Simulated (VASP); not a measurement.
# Al3Co2Ru (P-3m1) in VASP: further runs

The runs below take Al3Co2Ru through single point, with PBE.

Everything below comes from runs of VASP 6.6.1. Logs are shortened: lines on timing, memory, paths and dates and some standing lists are left out, and cuts for length are marked.

## Step 1: The cell of the first run

It takes space group P-3m1 (No. 164, trigonal). The conventional cell has a = 3.937 Å, b = 3.937 Å, c = 4.840 Å, α = 90.00°, β = 90.00°, γ = 120.00°. Within 3.1 Å of Al (site symmetry 3m) lie 5 Co at 2.36 to 2.48 Å and 3 Ru at 2.43 Å and 6 Al at 2.76 to 2.84 Å. Within 3.2 Å of Al (site symmetry -3m) lie 6 Co at 2.41 Å and 2 Ru at 2.42 Å and 6 Al at 2.76 Å. Within 3.1 Å of Co (site symmetry 3m) lie 8 Al at 2.36 to 2.48 Å and 3 Co at 2.77 Å and 3 Ru at 2.80 Å. Within 3.2 Å of Ru (site symmetry -3m) lie 8 Al at 2.42 to 2.43 Å and 6 Co at 2.80 Å.

## Step 2: Single point, PBE (10.83 Å³/atom)

The input, INCAR:

```
PREC = Accurate
ENCUT = 520
EDIFF = 1E-6
ISMEAR = 0
SIGMA = 0.1
LREAL = False
LASPH = True
NELM = 60
ALGO = Fast
ISIF = 2
LWAVE = False
LCHARG = True
GGA = PE
LELF = True
LVHAR = True
NBANDS = 30
```

The input, KPOINTS:

```
Automatic mesh
0
Gamma
  12 12 8
```

The input, POSCAR:

```
Al3Co2Ru
1.0
    3.9368936395      0.0000000000      0.0000000000
   -1.9684468197      3.4094499038      0.0000000000
    0.0000000000      0.0000000000      4.8395679063
Al Co Ru
3 2 1
Direct
    0.3333333333      0.6666666667      0.3237869797
    0.6666666667      0.3333333333      0.6762130203
    0.0000000000      0.0000000000      0.0000000000
    0.3333333333      0.6666666667      0.8369153373
    0.6666666667      0.3333333333      0.1630846627
    0.0000000000      0.0000000000      0.5000000000
```

Potentials or basis: VASP PAW PBE potentials, release 64 (Al, Co, Ru_pv).

The run is started by

```
$ cat potpaw_PBE.64/Al/POTCAR potpaw_PBE.64/Co/POTCAR potpaw_PBE.64/Ru_pv/POTCAR > POTCAR
$ mpirun -np 1 vasp_std > vasp.out
```

OUTCAR:

```text
PREC = Accurate
   ENCUT = 520
   EDIFF = 1E-6
   ISMEAR = 0
   LREAL = False
   LASPH = True
   NELM = 60
   ISIF = 2
   GGA = PE

 ion  position               nearest neighbor table
   1  0.333  0.667  0.324-   4 2.36   5 2.40   5 2.40   5 2.40   6 2.43   6 2.43   6 2.43   4 2.48
                             3 2.76   3 2.76   3 2.76   2 2.84   2 2.84   2 2.84
   2  0.667  0.333  0.676-   5 2.36   4 2.40   4 2.40   4 2.40   6 2.43   6 2.43   6 2.43   5 2.48
                             3 2.76   3 2.76   3 2.76   1 2.84   1 2.84   1 2.84
   3  0.000  0.000  0.000-   4 2.41   5 2.41   4 2.41   5 2.41   5 2.41   4 2.41   6 2.42   6 2.42
                             1 2.76   2 2.76   1 2.76   2 2.76   1 2.76   2 2.76
   4  0.333  0.667  0.837-   1 2.36   2 2.40   2 2.40   2 2.40   3 2.41   3 2.41   3 2.41   1 2.48
                             5 2.77   5 2.77   5 2.77   6 2.80   6 2.80   6 2.80
   5  0.667  0.333  0.163-   2 2.36   1 2.40   1 2.40   1 2.40   3 2.41   3 2.41   3 2.41   2 2.48
                             4 2.77   4 2.77   4 2.77   6 2.80   6 2.80   6 2.80
   6  0.000  0.000  0.500-   3 2.42   3 2.42   1 2.43   2 2.43   1 2.43   2 2.43   2 2.43   1 2.43
                             5 2.80   4 2.80   5 2.80   4 2.80   5 2.80   4 2.80

  LATTYP: Found a hexagonal cell.
 ALAT       =     3.9368936395
 C/A-ratio  =     1.2292859166

  Lattice vectors:

 A1 = (   3.9368936395,   0.0000000000,   0.0000000000)
 A2 = (  -1.9684468197,   3.4094499038,   0.0000000000)
 A3 = (   0.0000000000,   0.0000000000,   4.8395679063)

Analysis of symmetry for initial positions (statically):
=====================================================================
 Subroutine PRICEL returns:
 Original cell was already a primitive cell.

 Routine SETGRP: Setting up the symmetry group for a
 hexagonal supercell.

 Subroutine GETGRP returns: Found 12 space group operations
 (whereof 12 operations were pure point group operations)
 out of a pool of 24 trial point group operations.

The static configuration has the point symmetry D_3d.

Analysis of symmetry for dynamics (positions and initial velocities):
=====================================================================
 Subroutine PRICEL returns:
 Original cell was already a primitive cell.

 Routine SETGRP: Setting up the symmetry group for a
 hexagonal supercell.

 Subroutine GETGRP returns: Found 12 space group operations
 (whereof 12 operations were pure point group operations)
 out of a pool of 24 trial point group operations.

The dynamic configuration has the point symmetry D_3d.

 Subroutine INISYM returns: Found 12 space group operations
 (whereof 12 operations are pure point group operations),
 and found     1 'primitive' translations
[... 110 lines left out ...]
   ISYM   =      2    0-nonsym 1-usesym 2-fastsym
   POTIM  = 0.5000    time-step for ionic-motion
   TEBEG  =    0.0;   TEEND  =   0.0 temperature during run
   PSTRESS=    0.0 pullay stress
   NELECT =      41.0000    total number of electrons
   NUPDOWN=      -1.0000    fix difference up-down
   EMIN   =  10.00;   EMAX   =-10.00  energy-range for DOS
   EFERMI =   0.00;   METHOD = LEGACY
   ISMEAR =     0;   SIGMA  =   0.10  broadening in eV -4-tet -1-fermi 0-gaus
   EFERMI_NEDOS =   21; number of points for ismear=-14 and -15
   IALGO  =     68    algorithm
   IMIX   =      4    mixing-type and parameters
     AMIX     =   0.40;   BMIX     =  1.00
     AMIX_MAG =   1.60;   BMIX_MAG =  1.00
  volume/ion in A,a.u.               =      10.83        73.06
  Fermi-wavevector in a.u.,A,eV,Ry     =   1.404283  2.653710 26.830829  1.972010
  Thomas-Fermi vector in A             =   2.526860
   LORBIT       =      0    0 simple, 1 ext, 2 COOP (PROOUT), +10 PAW based schemes
   GGA     = PE    functional components
   LHFCALC =     F    Hartree Fock is set to
   AEXX    =    0.0000 exact exchange contribution
   IVDW    =     0    specifies the selected vdW correction
   LEPSILON=     F    determine dielectric tensor
   LRPA    =     F    only Hartree local field effects (RPA)
 non-spin polarized calculation
 RMM-DIIS sequential band-by-band and
 Gauss-broadening in eV      SIGMA  =   0.10
  energy-cutoff  :      520.00
  volume of cell :       64.96
 maximum number of plane-waves:      1794
 NGX is ok and might be reduce to    30
   NGX = 15   NGY = 15   NGZ = 17

 number of electron      41.0000014 magnetization

 Free energy of the ion-electron system (eV)
  ---------------------------------------------------
  ext. energy  EPLUGINS =         0.00000000
  ---------------------------------------------------
  free energy    TOTEN  =       -37.56148726 eV

  energy without entropy =      -37.55439956  energy(sigma->0) =      -37.55794341

 E-fermi :  12.1216     XC(G=0): -12.9652

 val. band max:       12.1097441644   @ k =   0.3333   0.0833   0.2500
 cond. band min:      12.1288122481   @ k =   0.0000   0.2500   0.3750
 fundamental gap:      0.0190680837
 Fermi energy:        12.1215923827

 k-point     1 :       0.0000    0.0000    0.0000
  band No.  band energies     occupation
      1     -29.9670      2.00000
      2     -29.9446      2.00000
      3     -29.9446      2.00000
      4       0.9795      2.00000
      5       5.7642      2.00000
      6       6.6079      2.00000
[... 781 lines left out ...]
     29      19.6287      0.00000
     30      19.8294      0.00000

 [... further k-points ...]

------------------------ aborting loop because EDIFF is reached ----------------------------------------

  FORCE on cell =-STRESS in cart. coord.  units (eV):
  Direction    XX          YY          ZZ          XY          YZ          ZX
  --------------------------------------------------------------------------------------
  -------------------------------------------------------------------------------------
  Total       12.7979349     12.7979349     12.8020148      0.0000000      0.0000000     -0.0000000
  in kB      315.6500742    315.6500742    315.7507002      0.0000000      0.0000000     -0.0000000
  external PRESSURE =     315.6836162 kB  Pullay stress =       0.0000000 kB

 VOLUME and BASIS-vectors are now :
 -----------------------------------------------------------------------------
  energy-cutoff  :      520.00
  volume of cell :       64.96
      direct lattice vectors                 reciprocal lattice vectors
     3.936893640  0.000000000  0.000000000     0.254007370  0.146651224  0.000000000
    -1.968446820  3.409449904  0.000000000     0.000000000  0.293302447  0.000000000
     0.000000000  0.000000000  4.839567906     0.000000000  0.000000000  0.206630017

 POSITION                                       TOTAL-FORCE (eV/Angst)
 -----------------------------------------------------------------------------------
     -0.00000      2.27297      1.56699        -0.000000      0.000000     -0.003298
      1.96845      1.13648      3.27258         0.000000      0.000000      0.003298
      0.00000      0.00000      0.00000        -0.000000      0.000000      0.000000
     -0.00000      2.27297      4.05031        -0.000000      0.000000     -0.008518
      1.96845      1.13648      0.78926         0.000000      0.000000      0.008518
      0.00000      0.00000      2.41978        -0.000000      0.000000      0.000000
 -----------------------------------------------------------------------------------
    total drift:                                0.000000      0.000000      0.000000

  FREE ENERGIE OF THE ION-ELECTRON SYSTEM (eV)
  ---------------------------------------------------
  free  energy   TOTEN  =       -37.5614872596 eV

  energy  without entropy=      -37.5543995582  energy(sigma->0) =      -37.55794341
```

OSZICAR:

```text
N       E                     dE             d eps       ncg     rms          rms(c)
DAV:   1     0.314785441774E+03    0.31479E+03   -0.19152E+04  8276   0.147E+03
DAV:   2    -0.222725234997E+02   -0.33706E+03   -0.32101E+03  7902   0.368E+02
DAV:   3    -0.413827953258E+02   -0.19110E+02   -0.18319E+02  9154   0.997E+01
DAV:   4    -0.419250567407E+02   -0.54226E+00   -0.54025E+00  9438   0.165E+01
DAV:   5    -0.419466176436E+02   -0.21561E-01   -0.21558E-01 11348   0.317E+00    0.268E+01
RMM:   6    -0.551803085323E+02   -0.13234E+02   -0.87622E+01  8859   0.825E+01    0.405E+01
RMM:   7    -0.378093114793E+02    0.17371E+02   -0.25604E+01  7860   0.461E+01    0.487E+00
RMM:   8    -0.375874855374E+02    0.22183E+00   -0.10248E+00  8382   0.841E+00    0.359E+00
RMM:   9    -0.375876461134E+02   -0.16058E-03   -0.24323E-01  8804   0.207E+00    0.255E+00
RMM:  10    -0.375616798368E+02    0.25966E-01   -0.54418E-02  9104   0.218E+00    0.822E-01
RMM:  11    -0.375615153187E+02    0.16452E-03   -0.52088E-03  9528   0.474E-01    0.479E-01
RMM:  12    -0.375614758885E+02    0.39430E-04   -0.13117E-03 10635   0.209E-01    0.905E-02
RMM:  13    -0.375615468160E+02   -0.70927E-04   -0.59445E-04  9214   0.193E-01    0.165E-01
RMM:  14    -0.375614780127E+02    0.68803E-04   -0.21679E-04  9192   0.145E-01    0.462E-02
RMM:  15    -0.375614867222E+02   -0.87095E-05   -0.77086E-05 10660   0.443E-02    0.239E-02
RMM:  16    -0.375614865282E+02    0.19395E-06   -0.13895E-05  9946   0.208E-02    0.219E-02
RMM:  17    -0.375614872596E+02   -0.73136E-06   -0.28226E-06  6946   0.999E-03
   1 F= -.37561487E+02 E0= -.37557943E+02  d E =-.708770E-02
```

It took 9.4 min on 1 thread of AMD EPYC 7R43 (Zen 3), shared host; peak memory 0.32 GiB.

Results:

* Free energy: -37.5615 eV
* Pressure: 31.6 GPa
* Largest force: 0.009 eV/Å
* Band gap on the k mesh: zero (an odd number of electrons rules out a gap without spin polarisation)

Forces on the atoms (eV/Å):
```
Al   0.000  0.000 -0.003
Al   0.000  0.000  0.003
Al   0.000  0.000  0.000
Co   0.000  0.000 -0.009
Co   0.000  0.000  0.009
Ru   0.000  0.000  0.000
```

Caveat: the cell stands under pressure; the run has no spin polarisation. Spin polarisation is off, so any magnetic state and its effect on volume and gap are missing.

## Step 3: Single point, PBE (11.20 Å³/atom)

This run uses another cell than the first one, of 11.20 Å³/atom.

The input, INCAR:

```
PREC = Accurate ; ENCUT = 520
EDIFF = 1E-7 ; ISMEAR = 0
SIGMA = 0.1 ; LREAL = False
LASPH = True ; NELM = 100
ALGO = Fast ; ISIF = 2
LWAVE = False ; LCHARG = False
GGA = PE ; NBANDS = 30
```

KPOINTS is that of step 2.

The input, POSCAR:

```
Al3Co2Ru
1.0
    3.9815171487      0.0000000000      0.0000000000
   -1.9907585743      3.4480949964      0.0000000000
    0.0000000000      0.0000000000      4.8930030985
Al Co Ru
3 2 1
Direct
    0.3333333333      0.6666666667      0.3241464792
    0.6666666667      0.3333333333      0.6758535208
    0.0000000000      0.0000000000      0.0000000000
    0.3333333333      0.6666666667      0.8368363728
    0.6666666667      0.3333333333      0.1631636272
    0.0000000000      0.0000000000      0.5000000000
```

Potentials or basis: VASP PAW PBE potentials, release 64 (Al, Co, Ru_pv).

The run is started by

```
$ cat potpaw_PBE.64/Al/POTCAR potpaw_PBE.64/Co/POTCAR potpaw_PBE.64/Ru_pv/POTCAR > POTCAR
$ mpirun -np 1 vasp_std > vasp.out
```

It took 9.4 min on 1 thread of AMD EPYC 7R43 (Zen 3), shared host; peak memory 0.33 GiB.

The run converged. Its results:

```yaml
Free_energy: -37.9248 eV
Pressure: 21.4 GPa
Largest_force: 0.008 eV/Å
Band_gap_on_the_k_mesh: zero (an odd number of electrons rules out a gap without spin polarisation)
```

Forces in eV/Å, atoms in the order of the input:
```
Al   0.000  0.000 -0.002
Al   0.000  0.000  0.002
Al   0.000  0.000  0.000
Co   0.000  0.000 -0.008
Co   0.000  0.000  0.008
Ru   0.000  0.000  0.000
```

Levels at points of the mesh, in eV from the Fermi level:
| k point | band 19 | band 20 | band 21 | band 22 | band 23 | band 24 |
| --- | --- | --- | --- | --- | --- | --- |
| (0.00, 0.00, 0.00) | -0.39 | -0.39 | -0.34 | 3.58 | 3.58 | 4.30 |
| (0.50, 0.00, 0.00) | -1.19 | -0.94 | -0.93 | 0.50 | 1.70 | 2.59 |
| (0.00, 0.00, 0.50) | 0.52 | 0.52 | 2.97 | 2.97 | 3.18 | 4.35 |
| (0.50, 0.00, 0.50) | -1.09 | -0.98 | -0.24 | 1.14 | 2.00 | 2.78 |

Caveat: the cell stands under pressure; the run has no spin polarisation. Spin polarisation is off, so any magnetic state and its effect on volume and gap are missing.

## Step 4: Single point, PBE (11.56 Å³/atom)

This run uses another cell than the first one, of 11.56 Å³/atom.

The input, INCAR:

```
SYSTEM = Al3Co2Ru
PREC     = Accurate       ! precision mode
ENCUT    = 520            ! plane-wave cutoff, eV
EDIFF    = 1E-6           ! SCF threshold, eV
ISMEAR   = 0              ! smearing method
SIGMA    = 0.1            ! smearing width, eV
LREAL    = .False.        ! projectors in reciprocal space
LASPH    = .True.         ! aspherical terms in the spheres
NELM     = 60             ! most SCF steps
ALGO     = Fast           ! electronic algorithm
ISIF     = 2              ! what is computed and relaxed
LWAVE    = .False.        ! write WAVECAR
LCHARG   = .True.         ! write CHGCAR
GGA      = PE             ! functional
LELF     = .True.         ! ELF
LVHAR    = .True.       
NBANDS   = 30             ! bands
```

The input, KPOINTS:

```
Automatic mesh
0
Gamma
  12 12 8
  0 0 0
```

The input, POSCAR:

```
Al3Co2Ru
1.0
    4.0252013422      0.0000000000      0.0000000000
   -2.0126006711      3.4859266177      0.0000000000
    0.0000000000      0.0000000000      4.9452006267
Al Co Ru
3 2 1
Direct
    0.3333333333      0.6666666667      0.3245365021
    0.6666666667      0.3333333333      0.6754634979
    0.0000000000      0.0000000000      0.0000000000
    0.3333333333      0.6666666667      0.8367767488
    0.6666666667      0.3333333333      0.1632232512
    0.0000000000      0.0000000000      0.5000000000
```

The run is started by

```
$ cat potpaw_PBE.64/Al/POTCAR potpaw_PBE.64/Co/POTCAR potpaw_PBE.64/Ru_pv/POTCAR > POTCAR
$ mpirun -np 1 vasp_std > vasp.out
```

It took 9.8 min on 1 thread of AMD EPYC 7R43 (Zen 3), shared host; peak memory 0.34 GiB.

The run converged. Its results:

| Quantity | Value |
| --- | --- |
| Free energy | -38.1628 eV |
| Pressure | 13.1 GPa |
| Largest force | 0.008 eV/Å |
| Band gap on the k mesh | zero (an odd number of electrons rules out a gap without spin polarisation) |

Forces on the atoms (eV/Å):
```
Al   0.000  0.000 -0.002
Al   0.000  0.000  0.002
Al   0.000  0.000  0.000
Co   0.000  0.000 -0.008
Co   0.000  0.000  0.008
Ru   0.000  0.000  0.000
```

Levels at points of the mesh, in eV from the Fermi level:
| k point | band 17 | band 18 | band 19 | band 20 | band 21 | band 22 | band 23 | band 24 | band 25 | band 26 |
| --- | --- | --- | --- | --- | --- | --- | --- | --- | --- | --- |
| (0.00, 0.00, 0.00) | -0.83 | -0.83 | -0.38 | -0.38 | -0.33 | 3.47 | 3.47 | 4.17 | 4.17 | 4.77 |
| (0.50, 0.00, 0.00) | -1.22 | -1.17 | -1.14 | -0.90 | -0.88 | 0.47 | 1.61 | 2.48 | 4.15 | 5.07 |
| (0.00, 0.00, 0.50) | -0.97 | -0.97 | 0.49 | 0.49 | 2.94 | 2.94 | 3.15 | 4.07 | 4.63 | 4.63 |
| (0.50, 0.00, 0.50) | -1.11 | -1.04 | -1.04 | -0.94 | -0.23 | 1.07 | 1.92 | 2.67 | 3.67 | 5.73 |

Caveat: the cell stands under pressure; the run has no spin polarisation. Spin polarisation is off, so any magnetic state and its effect on volume and gap are missing.

(Part 1 of 2 ends here.)
